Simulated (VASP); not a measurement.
# GaB (P4/mmm) in VASP: further runs, part 2 of 2

VASP 6.6.1.

### 6 Single point, B3LYP

This run uses another cell than the first one, of 12.20 Å³/atom.

File POSCAR:

```
GaB
1.0
    2.7434273129      0.0000000000      0.0000000000
    0.0000000000      2.7434273129      0.0000000000
    0.0000000000      0.0000000000      3.2406665781
Ga B
1 1
Direct
    0.5000000000      0.5000000000      0.5000000000
    0.0000000000      0.0000000000      0.0000000000
```

File INCAR.step1:

```
PREC     = Accurate       # precision mode
ENCUT    = 520            # plane-wave cutoff, eV
EDIFF    = 1E-5           # SCF threshold, eV
ISMEAR   = -1             # smearing method
SIGMA    = 0.05           # smearing width, eV
LREAL    = False          # projectors in reciprocal space
LASPH    = True           # aspherical terms in the spheres
NELM     = 80             # most SCF steps
ALGO     = Normal         # electronic algorithm
ISIF     = 2              # what is computed and relaxed
LWAVE    = True           # write WAVECAR
NBANDS   = 15             # bands
GGA      = PE             # functional
```

File INCAR.step2:

```
PREC     = Accurate       # precision mode
ENCUT    = 520            # plane-wave cutoff, eV
EDIFF    = 1E-7           # SCF threshold, eV
ISMEAR   = -1             # smearing method
SIGMA    = 0.05           # smearing width, eV
LREAL    = False          # projectors in reciprocal space
LASPH    = True           # aspherical terms in the spheres
NELM     = 80             # most SCF steps
ALGO     = Normal         # electronic algorithm
ISIF     = 2              # what is computed and relaxed
LWAVE    = False          # write WAVECAR
LCHARG   = True           # write CHGCAR
GGA      = B3             # functional
LHFCALC  = True           # exact exchange
AEXX     = 0.2            # exact-exchange fraction
AGGAX    = 0.72         
AGGAC    = 0.81         
ALDAC    = 0.19         
PRECFOCK = Normal       
LELF     = True           # ELF
LVHAR    = True         
NBANDS   = 15             # bands
ISTART   = 1
```

File KPOINTS:

```
regular mesh
0
Gamma
  5 5 4
```

Potentials or basis: VASP PAW PBE potentials, release 64 (Ga_d, B).

Run with:

```bash
$ cat potpaw_PBE.64/Ga_d/POTCAR potpaw_PBE.64/B/POTCAR > POTCAR
$ cp INCAR.step1 INCAR
$ mpirun -np 1 vasp_std > vasp.out
$ cp INCAR.step2 INCAR
$ mpirun -np 1 vasp_std > vasp.out
```

OUTCAR:

```text
PREC = Accurate
   ENCUT = 520
   EDIFF = 1E-7
   ISMEAR = -1
   LREAL = False
   LASPH = True
   NELM = 80
   ISIF = 2
   GGA = B3
   LHFCALC = True
   AEXX = 0.2
   PRECFOCK = Normal
   ISTART = 1

 ion  position               nearest neighbor table
   1  0.500  0.500  0.500-   2 2.53   2 2.53   2 2.53   2 2.53   2 2.53   2 2.53   2 2.53   2 2.53

   2  0.000  0.000  0.000-   1 2.53   1 2.53   1 2.53   1 2.53   1 2.53   1 2.53   1 2.53   1 2.53

  LATTYP: Found a simple tetragonal cell.
 ALAT       =     2.7434273129
 C/A-ratio  =     1.1812474720

  Lattice vectors:

 A1 = (   2.7434273129,   0.0000000000,   0.0000000000)
 A2 = (   0.0000000000,   2.7434273129,   0.0000000000)
 A3 = (   0.0000000000,   0.0000000000,   3.2406665781)

Analysis of symmetry for initial positions (statically):
=====================================================================
 Subroutine PRICEL returns:
 Original cell was already a primitive cell.

 Routine SETGRP: Setting up the symmetry group for a
 simple tetragonal supercell.

 Subroutine GETGRP returns: Found 16 space group operations
 (whereof 16 operations were pure point group operations)
 out of a pool of 16 trial point group operations.

The static configuration has the point symmetry D_4h.

Analysis of symmetry for dynamics (positions and initial velocities):
=====================================================================
 Subroutine PRICEL returns:
 Original cell was already a primitive cell.

 Routine SETGRP: Setting up the symmetry group for a
 simple tetragonal supercell.

 Subroutine GETGRP returns: Found 16 space group operations
 (whereof 16 operations were pure point group operations)
 out of a pool of 16 trial point group operations.

The dynamic configuration has the point symmetry D_4h.

[... 121 lines left out ...]
   NKREDY  =     1    reduce k-point grid by
   NKREDZ  =     1    reduce k-point grid by
   AEXX    =    0.2000 exact exchange contribution
   HFSCREEN=    0.0000 screening length (either q_TF or 0.3 A-1)
   HFSCREENC=   0.0000 screening length for correlation (either q_TF or 0.3 A-1)
   ENCUTFOCK=  -1.0 apply spherical cutoff to Coloumb kernel
   IVDW    =     0    specifies the selected vdW correction
   LEPSILON=     F    determine dielectric tensor
   LRPA    =     F    only Hartree local field effects (RPA)
 non-spin polarized calculation
  energy-cutoff  :      520.00
  volume of cell :       24.39
 maximum number of plane-waves:       664
  NGX = 16; NGY = 16; NGZ = 20

 number of electron      16.0000019 magnetization

 Free energy of the ion-electron system (eV)
  ---------------------------------------------------
  ext. energy  EPLUGINS =         0.00000000
  ---------------------------------------------------
  free energy    TOTEN  =        -6.88849352 eV

  energy without entropy =       -6.88292492  energy(sigma->0) =       -6.88570922

 E-fermi :   7.0085     XC(G=0):  -9.4059

 val. band max:        7.0084300774   @ k =   0.4000   0.4000   0.2500
 cond. band min:       7.5082440212   @ k =   0.2000   0.2000   0.2500
 fundamental gap:      0.4998139437
 Fermi energy:         7.0084714807

 k-point     1 :       0.0000    0.0000    0.0000
  band No.  band energies     occupation
      1     -11.2362      2.00000
      2     -11.0852      2.00000
      3     -10.8175      2.00000
      4     -10.8175      2.00000
      5     -10.7624      2.00000
      6      -7.9007      2.00000
      7       4.7465      2.00000
      8       9.3688      0.00000
      9      10.0968      0.00000
     10      10.0968      0.00000
     11      16.9180      0.00000
     12      17.3405      0.00000
     13      21.0703      0.00000
     14      22.2286      0.00000
[... 293 lines left out ...]
      2     -11.0554      2.00000
      3     -11.0416      2.00000
      4     -10.7452      2.00000
      5     -10.6916      2.00000
      6       2.0243      2.00000
      7       2.9250      2.00000
      8       5.6245      2.00000
      9       5.8273      2.00000
     10       7.9587      0.00000
     11       7.9678      0.00000
     12      11.4284      0.00000
     13      12.3259      0.00000
     14      26.2785      0.00000
     15      30.3466      0.00000

------------------------ aborting loop because EDIFF is reached ----------------------------------------

  FORCE on cell =-STRESS in cart. coord.  units (eV):
  Direction    XX          YY          ZZ          XY          YZ          ZX
  --------------------------------------------------------------------------------------
  -------------------------------------------------------------------------------------
  Total        0.0033931      0.0033931      0.0025081      0.0000000      0.0000000      0.0000000
  in kB        0.2228908      0.2228908      0.1647535      0.0000000      0.0000000      0.0000000
  external PRESSURE =       0.2035117 kB  Pullay stress =       0.0000000 kB

 VOLUME and BASIS-vectors are now :
 -----------------------------------------------------------------------------
  energy-cutoff  :      520.00
  volume of cell :       24.39
      direct lattice vectors                 reciprocal lattice vectors
     2.743427313  0.000000000  0.000000000     0.364507562  0.000000000  0.000000000
     0.000000000  2.743427313  0.000000000     0.000000000  0.364507562  0.000000000
     0.000000000  0.000000000  3.240666578     0.000000000  0.000000000  0.308578490

 POSITION                                       TOTAL-FORCE (eV/Angst)
 -----------------------------------------------------------------------------------
      1.37171      1.37171      1.62033         0.000000      0.000000      0.000000
      0.00000      0.00000      0.00000         0.000000      0.000000      0.000000
 -----------------------------------------------------------------------------------
    total drift:                                0.000000      0.000000      0.000000

  FREE ENERGIE OF THE ION-ELECTRON SYSTEM (eV)
  ---------------------------------------------------
  free  energy   TOTEN  =        -6.8884935230 eV

  energy  without entropy=       -6.8829249164  energy(sigma->0) =       -6.88570922
```

OUTCAR.step1:

```text
PREC = Accurate
   ENCUT = 520
   EDIFF = 1E-5
   ISMEAR = -1
   LREAL = False
[... 538 lines left out ...]
      1.37171      1.37171      1.62033         0.000000      0.000000      0.000000
      0.00000      0.00000      0.00000         0.000000      0.000000      0.000000
 -----------------------------------------------------------------------------------
    total drift:                               -0.000000      0.000000      0.000000

  FREE ENERGIE OF THE ION-ELECTRON SYSTEM (eV)
  ---------------------------------------------------
  free  energy   TOTEN  =        -7.1176486030 eV

  energy  without entropy=       -7.1083172610  energy(sigma->0) =       -7.11298293
```

OSZICAR.step1:

```text
N       E                     dE             d eps       ncg     rms          rms(c)
DAV:   1     0.613204998529E+02    0.61320E+02   -0.75920E+03   548   0.186E+03
DAV:   2    -0.365295453851E+01   -0.64973E+02   -0.60595E+02   617   0.292E+02
DAV:   3    -0.732183295833E+01   -0.36689E+01   -0.36359E+01   617   0.536E+01
DAV:   4    -0.735591377990E+01   -0.34081E-01   -0.34074E-01   624   0.552E+00
DAV:   5    -0.735623993319E+01   -0.32615E-03   -0.32615E-03   661   0.544E-01    0.208E+00
DAV:   6    -0.714092904275E+01    0.21531E+00   -0.22246E-01   776   0.106E+01    0.904E-01
DAV:   7    -0.712090283558E+01    0.20026E-01   -0.31995E-02   775   0.151E+00    0.400E-01
DAV:   8    -0.711776999322E+01    0.31328E-02   -0.38375E-03   714   0.906E-01    0.715E-02
DAV:   9    -0.711764816703E+01    0.12183E-03   -0.37854E-04   667   0.371E-01    0.156E-02
DAV:  10    -0.711764860300E+01   -0.43597E-06   -0.13970E-05   542   0.391E-02
   1 F= -.71176486E+01 E0= -.71129829E+01  d E =-.933134E-02
```

It took 7.8 min on 1 thread of Intel Xeon Platinum 8124M at 3.00GHz (Skylake/Cascade Lake), shared host; peak memory 0.14 GiB.

What came out:

- Free energy: -6.8885 eV
- Pressure: 0.0 GPa
- Band gap on the k mesh: zero (bands 8 and 9 overlap by 8.05 eV)

Levels at points of the mesh, in eV from the Fermi level:
```
           k point  band 5  band 6  band 7  band 8  band 9  band 10  band 11  band 12
(0.00, 0.00, 0.00)  -17.77  -14.91   -2.26    2.36    3.09     3.09     9.91    10.33
(0.00, 0.00, 0.50)  -17.77  -11.22  -11.18    4.98    4.98     8.66    10.27    10.27
```

Caveat: the k points lie up to 0.48 Å⁻¹ apart, too coarse for converged energies and pressures of a metal; the PAW data sets were made with another functional, which shifts forces and pressure a little.

### 7 Overview

```tsv
level	cell	k mesh	cutoff (eV)	grid for exact exchange (PRECFOCK)	share of exact exchange	screening parameter	gap on the mesh (eV)	pressure (GPa)
HF	a = 2.718, b = 2.718, c = 3.236 Å, 2 atoms	5 × 5 × 4	520	Normal	1	-	none	4.5
HF	a = 2.763, b = 2.763, c = 3.268 Å, 2 atoms	5 × 5 × 4	520	Normal	1	-	none	-0.3
PBE	a = 2.772, b = 2.772, c = 3.300 Å, 2 atoms	10 × 10 × 8	500	-	-	-	none	-5.1
HSE06	a = 2.718, b = 2.718, c = 3.236 Å, 2 atoms	5 × 5 × 4	520	Normal	0.25	0.2079 1/Å	none	-3.8
B3LYP	a = 2.743, b = 2.743, c = 3.241 Å, 2 atoms	5 × 5 × 4	520	Normal	0.2	-	none	0.0
```

Alike in all rows: task single point; potentials or basis VASP PAW PBE potentials, release 64 (Ga_d, B); no spin polarisation; smearing fermi-dirac 0.05 eV.

Caveats: some runs use coarse meshes; the PAW data sets were made with another functional, which shifts forces and pressure a little (at least some runs); the cell stands under tension (at least some runs).

Total energies depend on the potentials used, so only differences within one code and one set of settings carry meaning.

The gap in the log of VASP goes by the Fermi energy; the results here count the filled bands.